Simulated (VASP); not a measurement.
# MgO (P6_3/mmc) in VASP: elastic constants with PBE

Aim: the elastic constants of MgO with PBE.

Everything below comes from runs of VASP 6.6.1. Logs are shortened: lines on timing, memory, paths and dates and some standing lists are left out, and cuts for length are marked.

**1. The cell of the first run**

The structure is hexagonal, space group P6_3/mmc (No. 194). The conventional cell has a = 3.430 Å, b = 3.430 Å, c = 4.139 Å, α = 90.00°, β = 90.00°, γ = 120.00°. Mg (site symmetry -6m2) has 5 O at 1.98 to 2.07 Å within 2.6 Å. Within 2.6 Å of O (site symmetry -6m2) lie 5 Mg at 1.98 to 2.07 Å.

**2. Elastic constants, PBE**

INCAR

```
SYSTEM = MgO
PREC = Accurate
ENCUT = 600
EDIFF = 1E-8
ISMEAR = 0
SIGMA = 0.01
LREAL = .FALSE.
LASPH = .TRUE.
NELM = 80
ALGO = Normal
ISIF = 3
LWAVE = .FALSE.
LCHARG = .FALSE.
GGA = PE
IBRION = 6
NFREE = 2
POTIM = 0.015
NSW = 1
```

KPOINTS

```
regular mesh
0
G
  12 12 6
  0 0 0
```

POSCAR

```
MgO
1.0
    3.4298373350      0.0000000000      0.0000000000
   -1.7149186675      2.9703262630      0.0000000000
    0.0000000000      0.0000000000      4.1394144914
Mg O
2 2
Direct
    0.6666666667      0.3333333333      0.7500000000
    0.3333333333      0.6666666667      0.2500000000
    0.6666666667      0.3333333333      0.2500000000
    0.3333333333      0.6666666667      0.7500000000
```

Potentials or basis: VASP PAW PBE potentials, release 64 (Mg, O).

Command:

```sh
cat potpaw_PBE.64/Mg/POTCAR potpaw_PBE.64/O/POTCAR > POTCAR
mpirun -np 1 vasp_std > vasp.out
```

OUTCAR:

```text
SYSTEM = MgO
   PREC = Accurate
   ENCUT = 600
   EDIFF = 1E-8
   ISMEAR = 0
   LREAL = .FALSE.
   LASPH = .TRUE.
   NELM = 80
   ISIF = 3
   GGA = PE
   IBRION = 6
   NFREE = 2
   POTIM = 0.015
   NSW = 1

 ion  position               nearest neighbor table
   1  0.667  0.333  0.750-   4 1.98   4 1.98   4 1.98   3 2.07   3 2.07   2 2.86   2 2.86   2 2.86
                             2 2.86   2 2.86   2 2.86
   2  0.333  0.667  0.250-   3 1.98   3 1.98   3 1.98   4 2.07   4 2.07   1 2.86   1 2.86   1 2.86
                             1 2.86   1 2.86   1 2.86
   3  0.667  0.333  0.250-   2 1.98   2 1.98   2 1.98   1 2.07   1 2.07
   4  0.333  0.667  0.750-   1 1.98   1 1.98   1 1.98   2 2.07   2 2.07

  LATTYP: Found a hexagonal cell.
 ALAT       =     3.4298373350
 C/A-ratio  =     1.2068836178

  Lattice vectors:

 A1 = (   3.4298373350,   0.0000000000,   0.0000000000)
 A2 = (  -1.7149186675,   2.9703262630,   0.0000000000)
 A3 = (   0.0000000000,   0.0000000000,   4.1394144914)

Analysis of symmetry for initial positions (statically):
=====================================================================
 Subroutine PRICEL returns:
 Original cell was already a primitive cell.

 Routine SETGRP: Setting up the symmetry group for a
 hexagonal supercell.

 Subroutine GETGRP returns: Found 24 space group operations
 (whereof 12 operations were pure point group operations)
 out of a pool of 24 trial point group operations.

The static configuration has the point symmetry D_3d.
 The point group associated with its full space group is D_6h.

Analysis of symmetry for dynamics (positions and initial velocities):
=====================================================================
 Subroutine PRICEL returns:
 Original cell was already a primitive cell.

 Routine SETGRP: Setting up the symmetry group for a
 hexagonal supercell.

 Subroutine GETGRP returns: Found 24 space group operations
 (whereof 12 operations were pure point group operations)
 out of a pool of 24 trial point group operations.

The dynamic configuration has the point symmetry D_3d.
 The point group associated with its full space group is D_6h.

 Subroutine INISYM returns: Found 24 space group operations
 (whereof 12 operations are pure point group operations),
 and found     1 'primitive' translations

----------------------------------------------------------------------------------------

                                     Primitive cell

  volume of cell :      42.1713

  direct lattice vectors                    reciprocal lattice vectors
     3.429837335  0.000000000  0.000000000     0.291559016  0.168331677  0.000000000
    -1.714918668  2.970326263  0.000000000     0.000000000  0.336663353  0.000000000
     0.000000000  0.000000000  4.139414491     0.000000000  0.000000000  0.241580060

  length of vectors
     3.429837335  3.429837335  4.139414491     0.336663353  0.336663353  0.241580060

  position of ions in fractional coordinates (direct lattice)
     0.666666667  0.333333333  0.750000000
     0.333333333  0.666666667  0.250000000
     0.666666667  0.333333333  0.250000000
     0.333333333  0.666666667  0.750000000

  ion indices of the primitive-cell ions
   primitive index   ion index
                 1           1
                 2           2
                 3           3
                 4           4

----------------------------------------------------------------------------------------

 KPOINTS: regular mesh

Automatic generation of k-mesh.
 Grid dimensions read from file:
 generate k-points for:   12   12    6
[... 123 lines left out ...]
  in kB      103.7371940    103.7371940    101.8899065      0.0000000      0.0000000     -0.0000000
  external PRESSURE =     103.1214315 kB  Pullay stress =       0.0000000 kB
[... 95 lines left out ...]
  FREE ENERGIE OF THE ION-ELECTRON SYSTEM (eV)
  ---------------------------------------------------
  free  energy   TOTEN  =       -23.5313044927 eV

  energy  without entropy=      -23.5313044927  energy(sigma->0) =      -23.53130449

[... ionic steps 4 to 18 ...]

--------------------------------------- Ionic step       19  -------------------------------------------

 number of electron      16.0000000 magnetization

------------------------ aborting loop because EDIFF is reached ----------------------------------------
[... 71 lines left out ...]
--------------------------------------- Ionic step       21  -------------------------------------------

 number of electron      16.0000001 magnetization

 Free energy of the ion-electron system (eV)
  ---------------------------------------------------
  ext. energy  EPLUGINS =         0.00000000
  ---------------------------------------------------
  free energy    TOTEN  =       -23.58018230 eV

  energy without entropy =      -23.58018230  energy(sigma->0) =      -23.58018230

 E-fermi :   2.4115     XC(G=0): -10.2637

 val. band max:        2.3007971084   @ k =   0.0000   0.0000   0.0000
 cond. band min:       5.9509487157   @ k =   0.0000   0.0000   0.0000
 fundamental gap:      3.6501516073
 Fermi energy:         2.4115034974

 k-point     1 :       0.0000    0.0000    0.0000
  band No.  band energies     occupation
      1     -14.8379      2.00000
      2     -13.3387      2.00000
      3      -1.5196      2.00000
      4       0.4824      2.00000
      5       0.4824      2.00000
      6       1.4235      2.00000
      7       1.4235      2.00000
      8       2.3008      2.00000
      9       5.9509      0.00000
     10      12.1090      0.00000
     11      14.8306      0.00000
     12      15.1767      0.00000
[... 331 lines left out ...]
 k-point    24 :       0.3333   -0.0000    0.1667
  band No.  band energies     occupation
      1     -14.2713      2.00000
      2     -13.5131      2.00000
      3      -1.3476      2.00000
      4      -0.4778      2.00000
      5       0.0769      2.00000
      6       0.2585      2.00000
      7       1.5414      2.00000
      8       1.6696      2.00000
      9       8.7929      0.00000
     10      11.5872      0.00000
     11      13.0932      0.00000
     12      14.9072      0.00000

 [... further k-points ...]

------------------------ aborting loop because EDIFF is reached ----------------------------------------

  FORCE on cell =-STRESS in cart. coord.  units (eV):
  Direction    XX          YY          ZZ          XY          YZ          ZX
  --------------------------------------------------------------------------------------
  -------------------------------------------------------------------------------------
  Total        2.7303738      2.7303738      2.6917335     -0.0000000      0.0000000      0.0000000
  in kB      103.7327988    103.7327988    102.2647715     -0.0000000      0.0000000      0.0000000
  external PRESSURE =     103.2434564 kB  Pullay stress =       0.0000000 kB
[... 19 lines left out ...]
  FREE ENERGIE OF THE ION-ELECTRON SYSTEM (eV)
  ---------------------------------------------------
  free  energy   TOTEN  =       -23.5801823031 eV

  energy  without entropy=      -23.5801823031  energy(sigma->0) =      -23.58018230

 INTERNAL STRAIN TENSORS FROM STRAINED CELLS
 ============================================

 INTERNAL STRAIN TENSOR FOR ION    1 for displacements in x,y,z  (eV/Angst):
          X           Y           Z          XY          YZ          ZX
  --------------------------------------------------------------------------------
  x    -0.00000    -0.00000    -0.00000    10.13455     0.00000    -0.00000
  y    10.15897   -10.17899    -0.00000     0.00001     0.00005    -0.00003
  z     0.00000     0.00000     0.00000     0.00000     0.01465    -0.00000

 INTERNAL STRAIN TENSORS FROM DISPLACED ATOMS
 ============================================

 INTERNAL STRAIN TENSOR FOR ION    1 for displacements in x,y,z  (eV/Angst):
          X           Y           Z          XY          YZ          ZX
  --------------------------------------------------------------------------------
  x     0.00000     0.00000     0.00000    10.12602     0.00000     0.00000
  y    10.12602   -10.12602     0.00000     0.00000     0.00000     0.00000
  z     0.00000     0.00000    -0.00000     0.00000     0.00000     0.00000

 INTERNAL STRAIN TENSOR FOR ION    4 for displacements in x,y,z  (eV/Angst):
          X           Y           Z          XY          YZ          ZX
  --------------------------------------------------------------------------------
  x     0.00000     0.00000     0.00000   -11.28955     0.00000     0.00000
  y   -11.28955    11.28955     0.00000     0.00000     0.00000     0.00000
  z    -0.00000    -0.00000     0.00000     0.00000     0.00000     0.00000

 Eigenvectors and eigenvalues of the dynamical matrix
 ----------------------------------------------------

   1 f  =   17.332729 THz   108.904748 2PiTHz  578.157603 cm-1    71.682375 meV
             X         Y         Z           dx          dy          dz
      1.714919  0.990109  3.104561     0.000000    0.000000    0.152272
     -0.000000  1.980218  1.034854    -0.000000    0.000000   -0.152272
      1.714919  0.990109  1.034854     0.000000    0.000000   -0.690517
     -0.000000  1.980218  3.104561    -0.000000   -0.000000    0.690517
[... 71 lines left out ...]
  12 f/i=    0.002736 THz     0.017192 2PiTHz    0.091271 cm-1     0.011316 meV
             X         Y         Z           dx          dy          dz
      1.714919  0.990109  3.104561    -0.000000    0.000000   -0.549004
     -0.000000  1.980218  1.034854    -0.000000    0.000000   -0.549004
      1.714919  0.990109  1.034854    -0.000000    0.000000   -0.445639
     -0.000000  1.980218  3.104561    -0.000000    0.000000   -0.445639

--------------------------------------------------------------------------------------------------------

 ELASTIC MODULI CONTR FROM IONIC RELAXATION (kBar)
 Direction    XX          YY          ZZ          XY          YZ          ZX
 --------------------------------------------------------------------------------
 XX        -809.4027    809.4027     -0.0000     -0.0000      0.0000      0.0000
 YY         809.4027   -809.4027      0.0000      0.0000      0.0000      0.0000
 ZZ          -0.0000      0.0000     -0.0000     -0.0000      0.0000      0.0000
 XY          -0.0000      0.0000     -0.0000   -809.4027      0.0000      0.0000
 YZ           0.0000      0.0000      0.0000      0.0000      0.0000      0.0000
 ZX           0.0000      0.0000      0.0000      0.0000      0.0000      0.0000
 --------------------------------------------------------------------------------

 TOTAL ELASTIC MODULI (kBar)
 Direction    XX          YY          ZZ          XY          YZ          ZX
 --------------------------------------------------------------------------------
 XX        2129.4143   1701.4480    813.1411     -0.0000      0.0000      0.0000
 YY        1701.4480   2129.4143    813.1411      0.0000      0.0000     -0.0000
 ZZ         813.1411    813.1411   3195.6009     -0.0000      0.0000      0.0000
 XY          -0.0000      0.0000      0.0000    213.9832      0.0000     -0.0000
 YZ          -0.0000     -0.0000      0.0000      0.0000   1193.9072      0.0000
 ZX           0.0000      0.0000      0.0000     -0.0000      0.0000   1193.9072
 --------------------------------------------------------------------------------
```

It took 10 min on 1 thread of Intel Xeon 6975P-C (Granite Rapids), shared host; peak memory 0.45 GiB.

Results:

* Voigt bulk modulus: 167 GPa
* Highest phonon frequency at Γ, LO-TO splitting left out: 578 cm⁻¹

Phonon frequencies in cm⁻¹ (negative: imaginary):
| q point | frequencies |
| --- | --- |
| (0.000, 0.000, 0.000) | 0 0 0 296 296 414 429 547 547 560 560 578 |

Elastic tensor in Voigt notation (GPa, in the Cartesian axes of the cell as first typed):
```
223 180  92   0   0   0
180 223  92   0   0   0
 92  92 330   0   0   0
  0   0   0 119   0   0
  0   0   0   0 119   0
  0   0   0   0   0  21
```

Clamped-ion elastic tensor (GPa):
```
304 100  92   0   0   0
100 304  92   0   0   0
 92  92 330   0   0   0
  0   0   0 119   0   0
  0   0   0   0 119   0
  0   0   0   0   0 102
```

On the elastic constants: the cell is under a pressure of 10.3 GPa, the mean of the first three numbers on the first "in kB" line of OUTCAR. With IBRION = 6, VASP's tables follow a convention in which the nine constants of the upper-left block (C11, C12, …, C33) lack the cell's pressure, while stability, moduli and sound speeds follow from the slopes of stress against strain, which include it. So 10.3 GPa was added to those nine, and the others, such as C44, are unchanged. That makes C11 223 GPa in place of 213, and the Voigt bulk modulus 167 GPa in place of 157. The table in the OUTCAR excerpt is as VASP printed it.

Caveat: the cell is under stress, which shifts elastic constants.
